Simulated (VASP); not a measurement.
# LiAlBW (P3m1) in VASP: relaxation of cell and atoms with PBE

Aim: the relaxation of cell and atoms of LiAlBW with PBE.

Everything below comes from runs of VASP 6.6.1. Logs are shortened: lines on timing, memory, paths and dates and some standing lists are left out, and cuts for length are marked.

### Step 1. The cell of the first run

Symmetry: P3m1, No. 156, trigonal system. Conventional cell: a = 3.060 Å, b = 3.060 Å, c = 7.201 Å, α = 90.00°, β = 90.00°, γ = 120.00°. Li (site symmetry 3m) has 3 Al at 2.83 Å and 3 W at 2.93 Å and 6 Li at 3.06 Å within 3.7 Å. Within 3.1 Å of Al (site symmetry 3m) lie 3 B at 2.28 Å and 1 W at 2.65 Å and 3 Li at 2.83 Å and 6 Al at 3.06 Å. Within 2.8 Å of B (site symmetry 3m) lie 3 W at 2.14 Å and 3 Al at 2.28 Å. Within 2.8 Å of W (site symmetry 3m) lie 3 B at 2.14 Å and 1 Al at 2.65 Å.

### Step 2. Relaxation of cell and atoms, PBE

Input file INCAR:

```
PREC = Accurate
ENCUT = 750
EDIFF = 1E-7
ISMEAR = 0
SIGMA = 0.1
LREAL = False
LASPH = True
NELM = 120
ALGO = Normal
ISIF = 3
LWAVE = False
LCHARG = False
GGA = PE
IBRION = 2
NSW = 100
EDIFFG = -0.01
GGA_COMPAT = False
NELMIN = 4
```

Input file KPOINTS:

```
regular mesh
0
Gamma
  18 18 8
```

Input file POSCAR:

```
LiAlBW
1.0
    3.0596303403      0.0000000000      0.0000000000
   -1.5298151701      2.6497176009      0.0000000000
    0.0000000000      0.0000000000      7.2005842704
Li Al B W
1 1 1 1
Direct
    0.6666666667      0.3333333333      0.7057068490
    0.3333333333      0.6666666667      0.0132507304
    0.0000000000      0.0000000000      0.2129544368
    0.3333333333      0.6666666667      0.3814740239
```

Potentials or basis: VASP PAW PBE potentials, release 64 (Li_sv, Al, B, W_sv).

On the command line:

```bash
cat potpaw_PBE.64/Li_sv/POTCAR potpaw_PBE.64/Al/POTCAR potpaw_PBE.64/B/POTCAR potpaw_PBE.64/W_sv/POTCAR > POTCAR
mpirun -np 1 vasp_std > vasp.out
```

OUTCAR:

```text
PREC = Accurate
   ENCUT = 750
   EDIFF = 1E-7
   ISMEAR = 0
   LREAL = False
   LASPH = True
   NELM = 120
   ISIF = 3
   GGA = PE
   IBRION = 2
   NSW = 100
   EDIFFG = -0.01
   NELMIN = 4

 ion  position               nearest neighbor table
   1  0.667  0.333  0.706-   2 2.83   2 2.83   2 2.83   4 2.93   4 2.93   4 2.93
   2  0.333  0.667  0.013-   3 2.28   3 2.28   3 2.28   4 2.65   1 2.83   1 2.83   1 2.83
   3  0.000  0.000  0.213-   4 2.14   4 2.14   4 2.14   2 2.28   2 2.28   2 2.28
   4  0.333  0.667  0.381-   3 2.14   3 2.14   3 2.14   2 2.65   1 2.93   1 2.93   1 2.93

  LATTYP: Found a hexagonal cell.
 ALAT       =     3.0596303403
 C/A-ratio  =     2.3534164162

  Lattice vectors:

 A1 = (   3.0596303403,   0.0000000000,   0.0000000000)
 A2 = (  -1.5298151701,   2.6497176009,   0.0000000000)
 A3 = (   0.0000000000,   0.0000000000,   7.2005842704)

Analysis of symmetry for initial positions (statically):
=====================================================================
 Subroutine PRICEL returns:
 Original cell was already a primitive cell.

 Routine SETGRP: Setting up the symmetry group for a
 hexagonal supercell.

 Subroutine GETGRP returns: Found  6 space group operations
 (whereof  6 operations were pure point group operations)
 out of a pool of 24 trial point group operations.

The static configuration has the point symmetry C_3v.

Analysis of symmetry for dynamics (positions and initial velocities):
=====================================================================
 Subroutine PRICEL returns:
 Original cell was already a primitive cell.

 Routine SETGRP: Setting up the symmetry group for a
 hexagonal supercell.

 Subroutine GETGRP returns: Found  6 space group operations
 (whereof  6 operations were pure point group operations)
 out of a pool of 24 trial point group operations.

The dynamic configuration has the point symmetry C_3v.

 Subroutine INISYM returns: Found  6 space group operations
 (whereof  6 operations are pure point group operations),
 and found     1 'primitive' translations

----------------------------------------------------------------------------------------

                                     Primitive cell

  volume of cell :      58.3763

  direct lattice vectors                    reciprocal lattice vectors
     3.059630340  0.000000000  0.000000000     0.326836869  0.188699354  0.000000000
    -1.529815170  2.649717601  0.000000000     0.000000000  0.377398708  0.000000000
     0.000000000  0.000000000  7.200584270     0.000000000  0.000000000  0.138877619

  length of vectors
     3.059630340  3.059630340  7.200584270     0.377398708  0.377398708  0.138877619

  position of ions in fractional coordinates (direct lattice)
     0.666666667  0.333333333  0.705706849
     0.333333333  0.666666667  0.013250730
     0.000000000  0.000000000  0.212954437
     0.333333333  0.666666667  0.381474024

  ion indices of the primitive-cell ions
   primitive index   ion index
                 1           1
                 2           2
                 3           3
                 4           4

----------------------------------------------------------------------------------------

 KPOINTS: regular mesh

Automatic generation of k-mesh.
 Grid dimensions read from file:
 generate k-points for:   18   18    8

 Generating k-lattice:

  Cartesian coordinates                     Fractional coordinates (reciprocal lattice)
     0.018157604  0.010483297  0.000000000     0.055555556  0.000000000  0.000000000
     0.000000000  0.020966595  0.000000000     0.000000000  0.055555556  0.000000000
     0.000000000  0.000000000  0.017359702     0.000000000  0.000000000  0.125000000

  Length of vectors
     0.020966595  0.020966595  0.017359702

  Shift w.r.t. Gamma in fractional coordinates (k-lattice)
     0.000000000  0.000000000  0.000000000

 Subroutine IBZKPT returns following result:
 ===========================================

 Found    266 irreducible k-points:

 Following reciprocal coordinates:
            Coordinates               Weight
  0.000000  0.000000  0.000000      1.000000
  0.055556  0.000000  0.000000      6.000000
  0.111111  0.000000  0.000000      6.000000
  0.166667  0.000000  0.000000      6.000000
  0.222222  0.000000  0.000000      6.000000
  0.277778  0.000000  0.000000      6.000000
[... 16 lines left out ...]
  0.333333  0.111111  0.000000     12.000000
  0.388889  0.111111  0.000000     12.000000
 [... further k-points ...]
   k-points           NKPTS =    266   k-points in BZ     NKDIM =    266   number of bands    NBANDS=     15
   number of dos      NEDOS =    301   number of ions     NIONS =      4
   total plane-waves  NPLWV =  50176
   dimension x,y,z NGX =    28 NGY =   28 NGZ =   64
   dimension x,y,z NGXF=    56 NGYF=   56 NGZF=  128
   ions per type =               1   1   1   1
   NGX,Y,Z   is equivalent  to a cutoff of  15.21, 15.21, 14.78 a.u.
   NGXF,Y,Z  is equivalent  to a cutoff of  30.43, 30.43, 29.55 a.u.
 SYSTEM =  unknown system
   PREC   = accura    normal or accurate (medium, high low for compatibility)
   ISTART =      0    job   : 0-new  1-cont  2-samecut
   ICHARG =      2    charge: 1-file 2-atom 10-const
   ISPIN  =      1    spin polarized calculation?
   LNONCOLLINEAR =      F non collinear calculations
   LSORBIT =      F    spin-orbit coupling
   LASPH  =      T    aspherical Exc in radial PAW
   ENCUT  =  750.0 eV  55.12 Ry    7.42 a.u.   6.83  6.83 16.08*2*pi/ulx,y,z
   NELM   =    120;   NELMIN=  4; NELMDL= -5     # of ELM steps
   EDIFF  = 0.1E-06   stopping-criterion for ELM
   LREAL  =      F    real-space projection
   EDIFFG = -.1E-01   stopping-criterion for IOM
   NSW    =    100    number of steps for IOM
   IBRION =      2    ionic relax: 0-MD 1-quasi-New 2-CG
   NFREE  =      1    steps in history (QN), initial steepest desc. (CG)
   ISIF   =      3    stress and relaxation
   ISYM   =      2    0-nonsym 1-usesym 2-fastsym
   POTIM  = 0.5000    time-step for ionic-motion
   TEBEG  =    0.0;   TEEND  =   0.0 temperature during run
   PSTRESS=    0.0 pullay stress
   NELECT =      23.0000    total number of electrons
   NUPDOWN=      -1.0000    fix difference up-down
   EMIN   =  10.00;   EMAX   =-10.00  energy-range for DOS
   EFERMI =   0.00;   METHOD = LEGACY
   ISMEAR =     0;   SIGMA  =   0.10  broadening in eV -4-tet -1-fermi 0-gaus
   EFERMI_NEDOS =   21; number of points for ismear=-14 and -15
   IALGO  =     38    algorithm
   IMIX   =      4    mixing-type and parameters
     AMIX     =   0.40;   BMIX     =  1.00
     AMIX_MAG =   1.60;   BMIX_MAG =  1.00
  volume/ion in A,a.u.               =      14.59        98.49
  Fermi-wavevector in a.u.,A,eV,Ry     =   1.200159  2.267971 19.597572  1.440381
  Thomas-Fermi vector in A             =   2.336002
   LORBIT       =      0    0 simple, 1 ext, 2 COOP (PROOUT), +10 PAW based schemes
   GGA     = PE    functional components
   LHFCALC =     F    Hartree Fock is set to
   AEXX    =    0.0000 exact exchange contribution
   IVDW    =     0    specifies the selected vdW correction
   LEPSILON=     F    determine dielectric tensor
   LRPA    =     F    only Hartree local field effects (RPA)
 conjugate gradient relaxation of ions
 non-spin polarized calculation
 Gauss-broadening in eV      SIGMA  =   0.10
  energy-cutoff  :      750.00
  volume of cell :       58.38
 maximum number of plane-waves:      2756
   NGX = 13   NGY = 13   NGZ = 33

--------------------------------------- Ionic step        1  -------------------------------------------

 number of electron      23.0000001 magnetization

 Free energy of the ion-electron system (eV)
  ---------------------------------------------------
  ext. energy  EPLUGINS =         0.00000000
  ---------------------------------------------------
  free energy    TOTEN  =       -24.32317288 eV

  energy without entropy =      -24.31332131  energy(sigma->0) =      -24.31824710

------------------------ aborting loop because EDIFF is reached ----------------------------------------

  FORCE on cell =-STRESS in cart. coord.  units (eV):
  Direction    XX          YY          ZZ          XY          YZ          ZX
  --------------------------------------------------------------------------------------
  -------------------------------------------------------------------------------------
  Total       -0.0505522     -0.0505522      0.1033128     -0.0000000      0.0000000     -0.0000000
  in kB       -1.3874396     -1.3874396      2.8354913     -0.0000000      0.0000000     -0.0000000
  external PRESSURE =       0.0202040 kB  Pullay stress =       0.0000000 kB
[... 175 lines left out ...]
  energy  without entropy=      -24.3134405440  energy(sigma->0) =      -24.31839341

--------------------------------------- Ionic step        6  -------------------------------------------

 number of electron      23.0000001 magnetization

 Free energy of the ion-electron system (eV)
  ---------------------------------------------------
  ext. energy  EPLUGINS =         0.00000000
  ---------------------------------------------------
  free energy    TOTEN  =       -24.32337094 eV

  energy without entropy =      -24.31346041  energy(sigma->0) =      -24.31841568

 E-fermi :   5.7462     XC(G=0): -10.4481

 val. band max:        5.7366598586   @ k =  -0.1667   0.3889   0.2500
 cond. band min:       5.7519306448   @ k =   0.2222   0.1667   0.2500
 fundamental gap:      0.0152707862
 Fermi energy:         5.7461509401

 k-point     1 :       0.0000    0.0000    0.0000
  band No.  band energies     occupation
      1     -67.7765      2.00000
      2     -39.6974      2.00000
      3     -32.1320      2.00000
      4     -31.7257      2.00000
      5     -31.7257      2.00000
      6      -4.8958      2.00000
      7      -1.2248      2.00000
      8       1.8310      2.00000
      9       4.0362      2.00000
     10       4.3032      2.00000
     11       4.3032      2.00000
     12       7.1372      0.00000
     13       7.1372      0.00000
     14       8.1825      0.00000
     15      12.1032      0.00000
[... 397 lines left out ...]
 k-point    24 :       0.3889    0.1111    0.0000
  band No.  band energies     occupation
      1     -67.7481      2.00000
      2     -39.6844      2.00000
      3     -32.1630      2.00000
      4     -32.0642      2.00000
      5     -31.8692      2.00000
      6      -1.6111      2.00000
      7       0.3350      2.00000
      8       1.9516      2.00000
      9       3.7438      2.00000
     10       4.1174      2.00000
     11       5.0794      2.00000
     12       5.6719      1.70633
     13       6.5385      0.00000
     14       8.4715      0.00000
     15       9.3851      0.00000

 [... further k-points ...]
[... 5 lines left out ...]
  --------------------------------------------------------------------------------------
  -------------------------------------------------------------------------------------
  Total        0.0106397      0.0106397      0.0061940      0.0000000      0.0000000      0.0000000
  in kB        0.2919369      0.2919369      0.1699548      0.0000000      0.0000000      0.0000000
  external PRESSURE =       0.2512762 kB  Pullay stress =       0.0000000 kB
[... 19 lines left out ...]
  FREE ENERGIE OF THE ION-ELECTRON SYSTEM (eV)
  ---------------------------------------------------
  free  energy   TOTEN  =       -24.3233709420 eV

  energy  without entropy=      -24.3134604135  energy(sigma->0) =      -24.31841568

 reached required accuracy - stopping structural energy minimisation
```

It took 33 min on 1 thread of Intel Xeon 8259CL, shared host; peak memory 0.62 GiB.

What came out:

```
Free energy                           : -24.3234 eV
Relaxed volume                        : 14.60 Å³/atom
Relaxed cell                          : a = 3.057 Å, b = 3.057 Å, c = 7.215 Å, α = 90.00°, β = 90.00°, γ = 120.00°
Space group after relaxing (to 0.1 Å) : P3m1 (No. 156)
Energy gained by relaxing             : 0.0 meV/atom
Ionic steps                           : 6
Pressure after relaxing               : 0.0 GPa
Largest force after relaxing          : 0.010 eV/Å
Band gap on the k mesh                : zero (an odd number of electrons rules out a gap without spin polarisation)
```

Forces in eV/Å, atoms in the order of the input:
```
Li   0.000  0.000  0.006
Al   0.000  0.000  0.003
B    0.000  0.000 -0.010
W    0.000  0.000  0.002
```

The path:
```tsv
step	energy change (eV)	largest force (eV/Å)	pressure (GPa)	volume (Å³)
1	0.0000	0.0248	0.00	58.38
2	-0.0001	0.0266	-0.04	58.38
3	-0.0001	0.0315	-0.04	58.38
4	-0.0002	0.0170	0.10	58.35
5	-0.0002	0.0115	0.07	58.35
6	-0.0002	0.0099	0.03	58.39
```

Final structure:
```cif
data_structure
_symmetry_space_group_name_H-M 'P 1'
_symmetry_Int_Tables_number 1
_cell_length_a 3.0571
_cell_length_b 3.0571
_cell_length_c 7.2145
_cell_angle_alpha 90.000
_cell_angle_beta 90.000
_cell_angle_gamma 120.000
_cell_volume 58.39
loop_
_atom_site_label
_atom_site_type_symbol
_atom_site_fract_x
_atom_site_fract_y
_atom_site_fract_z
_atom_site_occupancy
Li1 Li 0.66667 0.33333 0.70616 1
Al1 Al 0.33333 0.66667 0.01308 1
B1 B 0.00000 0.00000 0.21293 1
W1 W 0.33333 0.66667 0.38121 1
```

Caveat: spin-orbit coupling is left out, which moves the levels of the heavy elements.
